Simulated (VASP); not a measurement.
Input of a VASP 6.6.1 run:

Contents of INCAR:

```
ALGO     = Normal         # electronic algorithm
EDIFF    = 1E-7           # SCF threshold, eV
ENCUT    = 520            # plane-wave cutoff, eV
GGA      = CA             # functional
ISIF     = 2              # what is computed and relaxed
ISMEAR   = 0              # smearing method
LASPH    = T              # aspherical terms in the spheres
LCHARG   = F              # write CHGCAR
LREAL    = F              # projectors in reciprocal space
LWAVE    = F              # write WAVECAR
NBANDS   = 35             # bands
NELM     = 80             # most SCF steps
PREC     = Accurate       # precision mode
SIGMA    = 0.01           # smearing width, eV
```

The input KPOINTS:

```
k-points
0
Gamma
  8 8 8
```

The input POSCAR:

```
SnO2
1.0
   -2.0456888174      2.0456888174      5.2405456182
    2.0456888174     -2.0456888174      5.2405456182
    2.0456888174      2.0456888174     -5.2405456182
Sn O
2 4
Direct
    0.7500000000      0.2500000000      0.5000000000
    0.0000000000      0.0000000000      0.0000000000
    0.7965230000      0.7965230000      0.0000000000
    0.9534770000      0.4534770000      0.5000000000
    0.2034770000      0.2034770000      0.0000000000
    0.5465230000      0.0465230000      0.5000000000
```

Potentials or basis: VASP PAW LDA potentials, release 64 (Sn_d, O).

Command:

```sh
$ cat potpaw_LDA.64/Sn_d/POTCAR potpaw_LDA.64/O/POTCAR > POTCAR
$ mpirun -np 1 vasp_std > vasp.out
```

(1) Predict the band gap on the k mesh.

(2) Estimate the pressure.

Answers

(1) 0.84 eV (least direct gap 1.18 eV).

(2) -12.9 GPa.

Caveat: the cell stands under tension; spin-orbit coupling is left out, which moves the levels of the heavy elements.

Timing: the LDA single point behind this (6 atoms in its input) took 3.3 min of wall time on one MPI rank of Intel Xeon Platinum 8488C (Sapphire Rapids). The host was shared with other jobs, which can slow a run.
